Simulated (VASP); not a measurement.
# Re (Im-3m) in VASP: notebook

The runs below take Re through single point, with r2SCAN, PBE.

All numbers are computed with VASP 6.6.1; they aren't measurements. Logs are shortened: lines on timing, memory, paths and dates and some standing lists are left out, and cuts for length are marked.

## 1. The cell of the first run

It takes space group Im-3m (No. 229, cubic). The conventional cell has a = 3.113 Å, b = 3.113 Å, c = 3.113 Å, α = 90.00°, β = 90.00°, γ = 90.00°. Re (site symmetry m-3m) has 14 Re at 2.70 to 3.11 Å within 3.6 Å.

This isn't the form of Re at room conditions, which is hcp.

## 2. Single point, r2SCAN

POSCAR

```
Re
1.0
   -1.5563996645      1.5563996645      1.5563996645
    1.5563996645     -1.5563996645      1.5563996645
    1.5563996645      1.5563996645     -1.5563996645
Re
1
Direct
    0.0000000000      0.0000000000      0.0000000000
```

INCAR.step1

```
SYSTEM = Re
ALGO     = Normal         ! electronic algorithm
EDIFF    = 1E-5           ! SCF threshold, eV
ENCUT    = 660            ! plane-wave cutoff, eV
GGA      = PE             ! functional
GGA_COMPAT= .False.      
ISMEAR   = 0              ! smearing method
LASPH    = .True.         ! aspherical terms in the spheres
LCHARG   = .False.        ! write CHGCAR
LREAL    = .False.        ! projectors in reciprocal space
LWAVE    = .True.         ! write WAVECAR
NBANDS   = 10             ! bands
NELM     = 120            ! most SCF steps
PREC     = Accurate       ! precision mode
SIGMA    = 0.05           ! smearing width, eV
```

INCAR.step2

```
SYSTEM = Re
ALGO     = Normal         ! electronic algorithm
EDIFF    = 1E-6           ! SCF threshold, eV
ENCUT    = 660            ! plane-wave cutoff, eV
GGA_COMPAT= .False.      
ISIF     = 2              ! what is computed and relaxed
ISMEAR   = 0              ! smearing method
ISTART   = 1            
LASPH    = .True.         ! aspherical terms in the spheres
LCHARG   = .True.         ! write CHGCAR
LELF     = .True.         ! ELF
LMIXTAU  = .True.       
LREAL    = .False.        ! projectors in reciprocal space
LVHAR    = .True.       
LWAVE    = .False.        ! write WAVECAR
METAGGA  = R2SCAN         ! meta-GGA
NBANDS   = 10             ! bands
NELM     = 120            ! most SCF steps
PREC     = Accurate       ! precision mode
SIGMA    = 0.05           ! smearing width, eV
```

KPOINTS

```
k-points
0
Gamma
  18 18 18
  0 0 0
```

Potentials or basis: VASP PAW PBE potentials, release 64 (Re).

Launch:

```console
> cat potpaw_PBE.64/Re/POTCAR > POTCAR
> cp INCAR.step1 INCAR
> mpirun -np 1 vasp_std > vasp.out
> cp INCAR.step2 INCAR
> mpirun -np 1 vasp_std > vasp.out
```

OUTCAR:

```text
SYSTEM = Re
   EDIFF = 1E-6
   ENCUT = 660
   ISIF = 2
   ISMEAR = 0
   ISTART = 1
   LASPH = .True.
   LREAL = .False.
   METAGGA = R2SCAN
   NELM = 120
   PREC = Accurate

 ion  position               nearest neighbor table
   1  0.000  0.000  0.000-

  LATTYP: Found a body centered cubic cell.
 ALAT       =     3.1127993290

  Lattice vectors:

 A1 = (  -1.5563996645,   1.5563996645,   1.5563996645)
 A2 = (   1.5563996645,  -1.5563996645,   1.5563996645)
 A3 = (   1.5563996645,   1.5563996645,  -1.5563996645)

Analysis of symmetry for initial positions (statically):
=====================================================================
 Subroutine PRICEL returns:
 Original cell was already a primitive cell.

 Routine SETGRP: Setting up the symmetry group for a
 body centered cubic supercell.

 Subroutine GETGRP returns: Found 48 space group operations
 (whereof 48 operations were pure point group operations)
 out of a pool of 48 trial point group operations.

The static configuration has the point symmetry O_h .

Analysis of symmetry for dynamics (positions and initial velocities):
=====================================================================
 Subroutine PRICEL returns:
 Original cell was already a primitive cell.

 Routine SETGRP: Setting up the symmetry group for a
 body centered cubic supercell.

 Subroutine GETGRP returns: Found 48 space group operations
 (whereof 48 operations were pure point group operations)
 out of a pool of 48 trial point group operations.

The dynamic configuration has the point symmetry O_h .

 Subroutine INISYM returns: Found 48 space group operations
 (whereof 48 operations are pure point group operations),
 and found     1 'primitive' translations

----------------------------------------------------------------------------------------

                                     Primitive cell

  volume of cell :      15.0808

  direct lattice vectors                    reciprocal lattice vectors
    -1.556399665  1.556399665  1.556399665     0.000000000  0.321254246  0.321254246
     1.556399665 -1.556399665  1.556399665     0.321254246  0.000000000  0.321254246
     1.556399665  1.556399665 -1.556399665     0.321254246  0.321254246  0.000000000

  length of vectors
     2.695763296  2.695763296  2.695763296     0.454322111  0.454322111  0.454322111

  position of ions in fractional coordinates (direct lattice)
     0.000000000  0.000000000  0.000000000

  ion indices of the primitive-cell ions
   primitive index   ion index
                 1           1

----------------------------------------------------------------------------------------

 KPOINTS: k-points

Automatic generation of k-mesh.
 Grid dimensions read from file:
 generate k-points for:   18   18   18

 Generating k-lattice:

  Cartesian coordinates                     Fractional coordinates (reciprocal lattice)
     0.000000000  0.017847458  0.017847458     0.055555556  0.000000000  0.000000000
     0.017847458  0.000000000  0.017847458     0.000000000  0.055555556  0.000000000
     0.017847458  0.017847458  0.000000000     0.000000000  0.000000000  0.055555556

  Length of vectors
     0.025240117  0.025240117  0.025240117

  Shift w.r.t. Gamma in fractional coordinates (k-lattice)
     0.000000000  0.000000000  0.000000000

 Subroutine IBZKPT returns following result:
 ===========================================

 Found    195 irreducible k-points:

 Following reciprocal coordinates:
            Coordinates               Weight
  0.000000  0.000000  0.000000      1.000000
  0.055556  0.000000  0.000000     12.000000
  0.111111  0.000000  0.000000     12.000000
  0.166667  0.000000  0.000000     12.000000
  0.222222  0.000000  0.000000     12.000000
  0.277778  0.000000  0.000000     12.000000
[... 16 lines left out ...]
  0.333333  0.111111  0.000000     48.000000
  0.388889  0.111111  0.000000     48.000000
 [... further k-points ...]
   k-points           NKPTS =    195   k-points in BZ     NKDIM =    195   number of bands    NBANDS=     10
   number of dos      NEDOS =    301   number of ions     NIONS =      1
   total plane-waves  NPLWV =  13824
   dimension x,y,z NGX =    24 NGY =   24 NGZ =   24
   dimension x,y,z NGXF=    48 NGYF=   48 NGZF=   48
   ions per type =               1
   NGX,Y,Z   is equivalent  to a cutoff of  14.80, 14.80, 14.80 a.u.
   NGXF,Y,Z  is equivalent  to a cutoff of  29.60, 29.60, 29.60 a.u.
 SYSTEM =  Re
   PREC   = accura    normal or accurate (medium, high low for compatibility)
   ISTART =      1    job   : 0-new  1-cont  2-samecut
   ICHARG =      0    charge: 1-file 2-atom 10-const
   ISPIN  =      1    spin polarized calculation?
   LNONCOLLINEAR =      F non collinear calculations
   LSORBIT =      F    spin-orbit coupling
   LASPH  =      T    aspherical Exc in radial PAW
   ENCUT  =  660.0 eV  48.51 Ry    6.96 a.u.   5.65  5.65  5.65*2*pi/ulx,y,z
   NELM   =    120;   NELMIN=  2; NELMDL=  0     # of ELM steps
   EDIFF  = 0.1E-05   stopping-criterion for ELM
   LREAL  =      F    real-space projection
[... 7 lines left out ...]
   TEBEG  =    0.0;   TEEND  =   0.0 temperature during run
   PSTRESS=    0.0 pullay stress
   NELECT =       7.0000    total number of electrons
   NUPDOWN=      -1.0000    fix difference up-down
   EMIN   =  10.00;   EMAX   =-10.00  energy-range for DOS
   EFERMI =   0.00;   METHOD = LEGACY
   ISMEAR =     0;   SIGMA  =   0.05  broadening in eV -4-tet -1-fermi 0-gaus
   EFERMI_NEDOS =   21; number of points for ismear=-14 and -15
   IALGO  =     38    algorithm
   IMIX   =      4    mixing-type and parameters
     AMIX     =   0.40;   BMIX     =  1.00
     AMIX_MAG =   1.60;   BMIX_MAG =  1.00
  volume/ion in A,a.u.               =      15.08       101.77
  Fermi-wavevector in a.u.,A,eV,Ry     =   1.267554  2.395329 21.860379  1.606693
  Thomas-Fermi vector in A             =   2.400696
   LORBIT       =      0    0 simple, 1 ext, 2 COOP (PROOUT), +10 PAW based schemes
   METAGGA = R2SCAN    functional components
   LHFCALC =     F    Hartree Fock is set to
   AEXX    =    0.0000 exact exchange contribution
   IVDW    =     0    specifies the selected vdW correction
   LEPSILON=     F    determine dielectric tensor
   LRPA    =     F    only Hartree local field effects (RPA)
 non-spin polarized calculation
 Gauss-broadening in eV      SIGMA  =   0.05
  energy-cutoff  :      660.00
  volume of cell :       15.08
 maximum number of plane-waves:       603
   NGX = 11   NGY = 11   NGZ = 11

 number of electron       7.0000000 magnetization

 Free energy of the ion-electron system (eV)
  ---------------------------------------------------
  ext. energy  EPLUGINS =         0.00000000
  ---------------------------------------------------
  free energy    TOTEN  =       -52.16028702 eV

  energy without entropy =      -52.15804673  energy(sigma->0) =      -52.15916688

 E-fermi :   8.3958     XC(G=0): -14.8342

 val. band max:        8.3521628698   @ k =   0.2222   0.1667  -0.0000
 cond. band min:       8.3969895826   @ k =   0.1667   0.1111   0.0000
 fundamental gap:      0.0448267129
 Fermi energy:         8.3958087031

 k-point     1 :       0.0000    0.0000    0.0000
  band No.  band energies     occupation
      1      -2.7857      2.00000
      2       5.5329      2.00000
      3       5.5329      2.00000
      4       5.5329      2.00000
      5       9.2654      0.00000
      6       9.2654      0.00000
      7      24.5824      0.00000
      8      24.5824      0.00000
      9      24.5824      0.00000
     10      36.8247      0.00000

 k-point     2 :       0.0556    0.0000    0.0000
  band No.  band energies     occupation
      1      -2.6307      2.00000
      2       5.4461      2.00000
      3       5.5192      2.00000
      4       5.6803      2.00000
      5       9.1325      0.00000
      6       9.2685      0.00000
      7      24.7005      0.00000
      8      24.8419      0.00000
      9      24.8998      0.00000
     10      35.4299      0.00000

 k-point     3 :       0.1111    0.0000    0.0000
  band No.  band energies     occupation
      1      -2.1815      2.00000
      2       5.2047      2.00000
      3       5.4572      2.00000
      4       6.1174      2.00000
      5       8.8340      0.00000
      6       9.2832      0.00000
      7      24.9770      0.00000
      8      25.5988      0.00000
      9      25.6779      0.00000
     10      33.4638      0.00000

 k-point     4 :       0.1667    0.0000    0.0000
  band No.  band energies     occupation
      1      -1.4912      2.00000
      2       4.8563      2.00000
      3       5.3143      2.00000
      4       6.8273      2.00000
      5       8.5848      0.00000
      6       9.3228      0.00000
      7      25.1327      0.00000
      8      26.3400      0.00000
      9      26.7959      0.00000
     10      32.0918      0.00000
[... 222 lines left out ...]
 k-point    22 :       0.2778    0.1111    0.0000
  band No.  band energies     occupation
      1       0.9849      2.00000
      2       3.7869      2.00000
      3       5.0799      2.00000
      4       8.6029      0.00000
      5       9.9105      0.00000
      6      10.9439      0.00000
      7      21.8992      0.00000
      8      23.5505      0.00000
      9      28.0407      0.00000
     10      30.7187      0.00000

 k-point    23 :       0.3333    0.1111    0.0000
  band No.  band energies     occupation
      1       1.1298      2.00000
      2       3.5474      2.00000
      3       5.8463      2.00000
      4       8.8742      0.00000
      5      10.0554      0.00000
      6      12.2330      0.00000
      7      20.1358      0.00000
      8      22.4380      0.00000
      9      26.6990      0.00000
     10      32.3272      0.00000

 k-point    24 :       0.3889    0.1111    0.0000
  band No.  band energies     occupation
      1       1.1118      2.00000
      2       3.4003      2.00000
      3       6.6419      2.00000
      4       8.9752      0.00000
      5      10.2904      0.00000
      6      13.2589      0.00000
      7      18.6815      0.00000
      8      21.7583      0.00000
      9      25.6611      0.00000
     10      33.1006      0.00000

 [... further k-points ...]

------------------------ aborting loop because EDIFF is reached ----------------------------------------

  FORCE on cell =-STRESS in cart. coord.  units (eV):
  Direction    XX          YY          ZZ          XY          YZ          ZX
  --------------------------------------------------------------------------------------
  -------------------------------------------------------------------------------------
  Total       -0.5400904     -0.5400904     -0.5400904      0.0000000      0.0000000      0.0000000
  in kB      -57.3790859    -57.3790859    -57.3790859      0.0000000      0.0000000      0.0000000
  external PRESSURE =     -57.3790859 kB  Pullay stress =       0.0000000 kB

 VOLUME and BASIS-vectors are now :
 -----------------------------------------------------------------------------
  energy-cutoff  :      660.00
  volume of cell :       15.08
      direct lattice vectors                 reciprocal lattice vectors
    -1.556399665  1.556399665  1.556399665     0.000000000  0.321254246  0.321254246
     1.556399665 -1.556399665  1.556399665     0.321254246  0.000000000  0.321254246
     1.556399665  1.556399665 -1.556399665     0.321254246  0.321254246  0.000000000

 POSITION                                       TOTAL-FORCE (eV/Angst)
 -----------------------------------------------------------------------------------
      0.00000      0.00000      0.00000         0.000000      0.000000     -0.000000
 -----------------------------------------------------------------------------------
    total drift:                                0.000000      0.000000     -0.000000

  FREE ENERGIE OF THE ION-ELECTRON SYSTEM (eV)
  ---------------------------------------------------
  free  energy   TOTEN  =       -52.1602870235 eV

  energy  without entropy=      -52.1580467315  energy(sigma->0) =      -52.15916688
```

Wall time 1.7 min (1 thread of Intel Xeon 8481C, shared host); peak memory 0.18 GiB.

What came out:

| Quantity | Value |
| --- | --- |
| Free energy | -52.1603 eV |
| Pressure | -5.7 GPa |
| Band gap on the k mesh | zero (an odd number of electrons rules out a gap without spin polarisation) |

Caveat: the cell stands under tension; the PAW data sets were made with another functional, which shifts forces and pressure a little; spin-orbit coupling is left out, which moves the levels of the heavy elements.

## 3. Single point, PBE (15.08 Å³/atom)

INCAR

```
SYSTEM = Re
  PREC = Accurate
  ENCUT = 600
  EDIFF = 1E-6
  ISMEAR = 0
  SIGMA = 0.05
  LREAL = .False.
  LASPH = .True.
  NELM = 120
  ALGO = Normal
  ISIF = 2
  LWAVE = .False.
  LCHARG = .False.
  GGA = PE
  NBANDS = 10
  GGA_COMPAT = .False.
```

KPOINTS

```
Automatic mesh
0
Gamma
  8 8 8
  0 0 0
```

POSCAR is that of step 2.

Potentials or basis: VASP PAW PBE potentials, release 64 (Re).

Launch:

```console
> cat potpaw_PBE.64/Re/POTCAR > POTCAR
> mpirun -np 1 vasp_std > vasp.out
```

Run time: 5.6 s. Hardware: 1 thread of Intel Xeon (Emerald Rapids), shared host; peak memory 0.14 GiB.

It converged, with:

| Property | Result |
| --- | --- |
| Free energy | -12.1267 eV |
| Pressure | -0.3 GPa |
| Band gap on the k mesh | zero (an odd number of electrons rules out a gap without spin polarisation) |

Levels at points of the mesh, in eV from the Fermi level:
```csv
k point,band 1,band 2,band 3,band 4,band 5,band 6,band 7,band 8
"(0.00, 0.00, 0.00)",-10.55,-2.59,-2.59,-2.59,0.79,0.79,15.55,15.55
"(0.50, 0.00, 0.00)",-7.29,-4.79,-0.02,0.67,1.53,4.38,9.77,11.98
"(0.50, 0.50, 0.50)",-6.88,-6.88,3.48,3.48,3.48,7.87,7.87,7.87
```

Caveat: spin-orbit coupling is left out, which moves the levels of the heavy elements.

The gap in the log of VASP goes by the Fermi energy; the results here count the filled bands.